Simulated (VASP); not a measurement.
# HfC (Pm-3m) in VASP: single point with LDA

Aim: the single point of HfC with LDA.

All numbers are computed with VASP 6.6.1; they aren't measurements. Logs are shortened: lines on timing, memory, paths and dates and some standing lists are left out, and cuts for length are marked.

### 1 The cell of the first run

Symmetry: Pm-3m, No. 221, cubic system. Conventional cell: a = 2.805 Å, b = 2.805 Å, c = 2.805 Å, α = 90.00°, β = 90.00°, γ = 90.00°. Within 3.2 Å of Hf (site symmetry m-3m) lie 8 C at 2.43 Å and 6 Hf at 2.81 Å. C (site symmetry m-3m) has 8 Hf at 2.43 Å and 6 C at 2.81 Å within 3.2 Å.

### 2 Single point, LDA (11.03 Å³/atom)

Input file INCAR:

```
PREC     = Accurate       # precision mode
ENCUT    = 600            # plane-wave cutoff, eV
EDIFF    = 1E-6           # SCF threshold, eV
ISMEAR   = -1             # smearing method
SIGMA    = 0.15           # smearing width, eV
LREAL    = False          # projectors in reciprocal space
LASPH    = True           # aspherical terms in the spheres
NELM     = 120            # most SCF steps
ALGO     = Normal         # electronic algorithm
ISIF     = 2              # what is computed and relaxed
LWAVE    = False          # write WAVECAR
LCHARG   = False          # write CHGCAR
NBANDS   = 14             # bands
GGA_COMPAT= False
```

Input file KPOINTS:

```
regular mesh
0
Gamma
  14 14 14
```

Input file POSCAR:

```
HfC
1.0
    2.8050000000      0.0000000000      0.0000000000
    0.0000000000      2.8050000000      0.0000000000
    0.0000000000      0.0000000000      2.8050000000
Hf C
1 1
Direct
    0.0000000000      0.0000000000      0.0000000000
    0.5000000000      0.5000000000      0.5000000000
```

Potentials or basis: VASP PAW LDA potentials, release 64 (Hf_pv, C).

Command:

```bash
$ cat potpaw_LDA.64/Hf_pv/POTCAR potpaw_LDA.64/C/POTCAR > POTCAR
$ mpirun -np 1 vasp_std > vasp.out
```

OUTCAR:

```text
PREC = Accurate
   ENCUT = 600
   EDIFF = 1E-6
   ISMEAR = -1
   LREAL = False
   LASPH = True
   NELM = 120
   ISIF = 2

 ion  position               nearest neighbor table
   1  0.000  0.000  0.000-   2 2.43   2 2.43   2 2.43   2 2.43   2 2.43   2 2.43   2 2.43   2 2.43

   2  0.500  0.500  0.500-   1 2.43   1 2.43   1 2.43   1 2.43   1 2.43   1 2.43   1 2.43   1 2.43

  LATTYP: Found a simple cubic cell.
 ALAT       =     2.8050000000

  Lattice vectors:

 A1 = (   2.8050000000,   0.0000000000,   0.0000000000)
 A2 = (   0.0000000000,   2.8050000000,   0.0000000000)
 A3 = (   0.0000000000,   0.0000000000,   2.8050000000)

Analysis of symmetry for initial positions (statically):
=====================================================================
 Subroutine PRICEL returns:
 Original cell was already a primitive cell.

 Routine SETGRP: Setting up the symmetry group for a
 simple cubic supercell.

 Subroutine GETGRP returns: Found 48 space group operations
 (whereof 48 operations were pure point group operations)
 out of a pool of 48 trial point group operations.

The static configuration has the point symmetry O_h .

Analysis of symmetry for dynamics (positions and initial velocities):
=====================================================================
 Subroutine PRICEL returns:
 Original cell was already a primitive cell.

 Routine SETGRP: Setting up the symmetry group for a
 simple cubic supercell.

 Subroutine GETGRP returns: Found 48 space group operations
 (whereof 48 operations were pure point group operations)
 out of a pool of 48 trial point group operations.

The dynamic configuration has the point symmetry O_h .

 Subroutine INISYM returns: Found 48 space group operations
 (whereof 48 operations are pure point group operations),
 and found     1 'primitive' translations

----------------------------------------------------------------------------------------

                                     Primitive cell

  volume of cell :      22.0698

  direct lattice vectors                    reciprocal lattice vectors
     2.805000000  0.000000000  0.000000000     0.356506239  0.000000000  0.000000000
     0.000000000  2.805000000  0.000000000     0.000000000  0.356506239  0.000000000
     0.000000000  0.000000000  2.805000000     0.000000000  0.000000000  0.356506239

  length of vectors
     2.805000000  2.805000000  2.805000000     0.356506239  0.356506239  0.356506239

  position of ions in fractional coordinates (direct lattice)
     0.000000000  0.000000000  0.000000000
     0.500000000  0.500000000  0.500000000

  ion indices of the primitive-cell ions
   primitive index   ion index
                 1           1
                 2           2

----------------------------------------------------------------------------------------

 KPOINTS: regular mesh

Automatic generation of k-mesh.
 Grid dimensions read from file:
 generate k-points for:   14   14   14

 Generating k-lattice:

  Cartesian coordinates                     Fractional coordinates (reciprocal lattice)
     0.025464731  0.000000000  0.000000000     0.071428571  0.000000000  0.000000000
     0.000000000  0.025464731  0.000000000     0.000000000  0.071428571  0.000000000
     0.000000000  0.000000000  0.025464731     0.000000000  0.000000000  0.071428571

  Length of vectors
     0.025464731  0.025464731  0.025464731

  Shift w.r.t. Gamma in fractional coordinates (k-lattice)
     0.000000000  0.000000000  0.000000000

 Subroutine IBZKPT returns following result:
 ===========================================

 Found    120 irreducible k-points:

 Following reciprocal coordinates:
            Coordinates               Weight
  0.000000  0.000000  0.000000      1.000000
  0.071429  0.000000  0.000000      6.000000
  0.142857  0.000000  0.000000      6.000000
  0.214286  0.000000  0.000000      6.000000
  0.285714  0.000000  0.000000      6.000000
  0.357143  0.000000  0.000000      6.000000
[... 16 lines left out ...]
  0.285714  0.214286  0.000000     24.000000
  0.357143  0.214286  0.000000     24.000000
 [... further k-points ...]
   k-points           NKPTS =    120   k-points in BZ     NKDIM =    120   number of bands    NBANDS=     14
   number of dos      NEDOS =    301   number of ions     NIONS =      2
   total plane-waves  NPLWV =  13824
   dimension x,y,z NGX =    24 NGY =   24 NGZ =   24
   dimension x,y,z NGXF=    48 NGYF=   48 NGZF=   48
   ions per type =               1   1
   NGX,Y,Z   is equivalent  to a cutoff of  14.22, 14.22, 14.22 a.u.
   NGXF,Y,Z  is equivalent  to a cutoff of  28.45, 28.45, 28.45 a.u.
 SYSTEM =  unknown system
   PREC   = accura    normal or accurate (medium, high low for compatibility)
   ISTART =      0    job   : 0-new  1-cont  2-samecut
   ICHARG =      2    charge: 1-file 2-atom 10-const
   ISPIN  =      1    spin polarized calculation?
   LNONCOLLINEAR =      F non collinear calculations
   LSORBIT =      F    spin-orbit coupling
   LASPH  =      T    aspherical Exc in radial PAW
   ENCUT  =  600.0 eV  44.10 Ry    6.64 a.u.   5.60  5.60  5.60*2*pi/ulx,y,z
   NELM   =    120;   NELMIN=  2; NELMDL= -5     # of ELM steps
   EDIFF  = 0.1E-05   stopping-criterion for ELM
   LREAL  =      F    real-space projection
   EDIFFG = 0.1E-04   stopping-criterion for IOM
   NSW    =      0    number of steps for IOM
   IBRION =     -1    ionic relax: 0-MD 1-quasi-New 2-CG
   NFREE  =      0    steps in history (QN), initial steepest desc. (CG)
   ISIF   =      2    stress and relaxation
   ISYM   =      2    0-nonsym 1-usesym 2-fastsym
   POTIM  = 0.5000    time-step for ionic-motion
   TEBEG  =    0.0;   TEEND  =   0.0 temperature during run
   PSTRESS=    0.0 pullay stress
   NELECT =      14.0000    total number of electrons
   NUPDOWN=      -1.0000    fix difference up-down
   EMIN   =  10.00;   EMAX   =-10.00  energy-range for DOS
   EFERMI =   0.00;   METHOD = LEGACY
   ISMEAR =    -1;   SIGMA  =   0.15  broadening in eV -4-tet -1-fermi 0-gaus
   EFERMI_NEDOS =   21; number of points for ismear=-14 and -15
   IALGO  =     38    algorithm
   IMIX   =      4    mixing-type and parameters
     AMIX     =   0.40;   BMIX     =  1.00
     AMIX_MAG =   1.60;   BMIX_MAG =  1.00
  volume/ion in A,a.u.               =      11.03        74.47
  Fermi-wavevector in a.u.,A,eV,Ry     =   1.406645  2.658174 26.921187  1.978651
  Thomas-Fermi vector in A             =   2.528985
   LORBIT       =      0    0 simple, 1 ext, 2 COOP (PROOUT), +10 PAW based schemes
   GGA     = CA    functional components
   LHFCALC =     F    Hartree Fock is set to
   AEXX    =    0.0000 exact exchange contribution
   IVDW    =     0    specifies the selected vdW correction
   LEPSILON=     F    determine dielectric tensor
   LRPA    =     F    only Hartree local field effects (RPA)
 non-spin polarized calculation
  energy-cutoff  :      600.00
  volume of cell :       22.07
 maximum number of plane-waves:       756
 NGX is ok and might be reduce to    24

 number of electron      14.0000001 magnetization

 Free energy of the ion-electron system (eV)
  ---------------------------------------------------
  ext. energy  EPLUGINS =         0.00000000
  ---------------------------------------------------
  free energy    TOTEN  =       -20.28213244 eV

  energy without entropy =      -20.15478420  energy(sigma->0) =      -20.21845832

 E-fermi :   7.3702     XC(G=0): -13.2329

 val. band max:        7.3505951592   @ k =   0.5000   0.5000   0.1429
 cond. band min:       7.3733386300   @ k =   0.5000   0.2143   0.0000
 fundamental gap:      0.0227434708
 Fermi energy:         7.3702025241

 k-point     1 :       0.0000    0.0000    0.0000
  band No.  band energies     occupation
      1     -22.0165      2.00000
      2     -22.0165      2.00000
      3     -22.0165      2.00000
      4      -5.8106      2.00000
      5       5.1068      2.00000
      6       5.1068      2.00000
      7       8.6028      0.00054
      8       8.6028      0.00054
      9       8.6028      0.00054
     10      14.1456      0.00000
     11      14.1456      0.00000
     12      14.1456      0.00000
     13      15.5604      0.00000
     14      20.1642      0.00000

 k-point     2 :       0.0714    0.0000    0.0000
  band No.  band energies     occupation
      1     -22.0972      2.00000
      2     -22.0093      2.00000
      3     -22.0093      2.00000
      4      -5.6807      2.00000
      5       5.0787      2.00000
      6       5.1609      2.00000
      7       8.4440      0.00155
      8       8.4440      0.00155
      9       8.5465      0.00079
     10      14.1763      0.00000
     11      14.2670      0.00000
     12      14.2670      0.00000
     13      15.8115      0.00000
     14      20.1646      0.00000

 k-point     3 :       0.1429    0.0000    0.0000
  band No.  band energies     occupation
      1     -22.3178      2.00000
      2     -21.9890      2.00000
      3     -21.9890      2.00000
      4      -5.3083      2.00000
      5       4.7935      2.00000
      6       5.3174      2.00000
      7       8.0300      0.02430
      8       8.0300      0.02430
      9       8.7098      0.00026
     10      14.2635      0.00000
     11      14.5929      0.00000
     12      14.5929      0.00000
     13      16.4178      0.00000
     14      20.1654      0.00000
[... 324 lines left out ...]
 k-point    23 :       0.2857    0.2143    0.0000
  band No.  band energies     occupation
      1     -22.8631      2.00000
      2     -22.4970      2.00000
      3     -21.8743      2.00000
      4      -3.4048      2.00000
      5       3.0487      2.00000
      6       5.1554      2.00000
      7       7.2537      1.36984
      8       7.5926      0.37015
      9      11.7718      0.00000
     10      12.3136      0.00000
     11      13.9036      0.00000
     12      15.8690      0.00000
     13      18.5441      0.00000
     14      20.1723      0.00000

 k-point    24 :       0.3571    0.2143    0.0000
  band No.  band energies     occupation
      1     -23.1306      2.00000
      2     -22.4590      2.00000
      3     -21.8459      2.00000
      4      -2.8993      2.00000
      5       2.3168      2.00000
      6       5.2626      2.00000
      7       7.0701      1.76170
      8       7.5340      0.50249
      9      12.3769      0.00000
     10      13.0147      0.00000
     11      14.2412      0.00000
     12      15.4166      0.00000
     13      18.5202      0.00000
     14      20.1712      0.00000

 [... further k-points ...]

------------------------ aborting loop because EDIFF is reached ----------------------------------------

  FORCE on cell =-STRESS in cart. coord.  units (eV):
  Direction    XX          YY          ZZ          XY          YZ          ZX
  --------------------------------------------------------------------------------------
  -------------------------------------------------------------------------------------
  Total        1.4092377      1.4092377      1.4092377      0.0000000     -0.0000000     -0.0000000
  in kB      102.3048562    102.3048562    102.3048562      0.0000000     -0.0000000     -0.0000000
  external PRESSURE =     102.3048562 kB  Pullay stress =       0.0000000 kB

 VOLUME and BASIS-vectors are now :
 -----------------------------------------------------------------------------
  energy-cutoff  :      600.00
  volume of cell :       22.07
      direct lattice vectors                 reciprocal lattice vectors
     2.805000000  0.000000000  0.000000000     0.356506239  0.000000000  0.000000000
     0.000000000  2.805000000  0.000000000     0.000000000  0.356506239  0.000000000
     0.000000000  0.000000000  2.805000000     0.000000000  0.000000000  0.356506239

 POSITION                                       TOTAL-FORCE (eV/Angst)
 -----------------------------------------------------------------------------------
      0.00000      0.00000      0.00000         0.000000      0.000000      0.000000
      1.40250      1.40250      1.40250         0.000000      0.000000      0.000000
 -----------------------------------------------------------------------------------
    total drift:                                0.000000      0.000000     -0.000000

  FREE ENERGIE OF THE ION-ELECTRON SYSTEM (eV)
  ---------------------------------------------------
  free  energy   TOTEN  =       -20.2821324450 eV

  energy  without entropy=      -20.1547842006  energy(sigma->0) =      -20.21845832
```

Run time: 20 s. Hardware: 1 thread of Intel Xeon (Emerald Rapids), shared host; peak memory 0.16 GiB.

Results:

| Property | Result |
| --- | --- |
| Free energy | -20.2821 eV |
| Pressure | 10.2 GPa |
| Band gap on the k mesh | zero (bands 7 and 8 overlap by 2.25 eV) |

Levels at points of the mesh, in eV from the Fermi level:
| k point | band 5 | band 6 | band 7 | band 8 | band 9 | band 10 |
| --- | --- | --- | --- | --- | --- | --- |
| (0.00, 0.00, 0.00) | -2.26 | -2.26 | 1.23 | 1.23 | 1.23 | 6.78 |
| (0.50, 0.00, 0.00) | -7.14 | -1.24 | -1.24 | -0.94 | 7.45 | 7.57 |
| (0.50, 0.50, 0.00) | -2.58 | -2.58 | -1.21 | 2.06 | 3.32 | 3.32 |
| (0.50, 0.50, 0.50) | -6.14 | -6.14 | -6.14 | 10.06 | 10.06 | 10.06 |

Caveat: the cell stands under pressure; spin-orbit coupling is left out, which moves the levels of the heavy elements.

The gap in the log of VASP goes by the Fermi energy; the results here count the filled bands.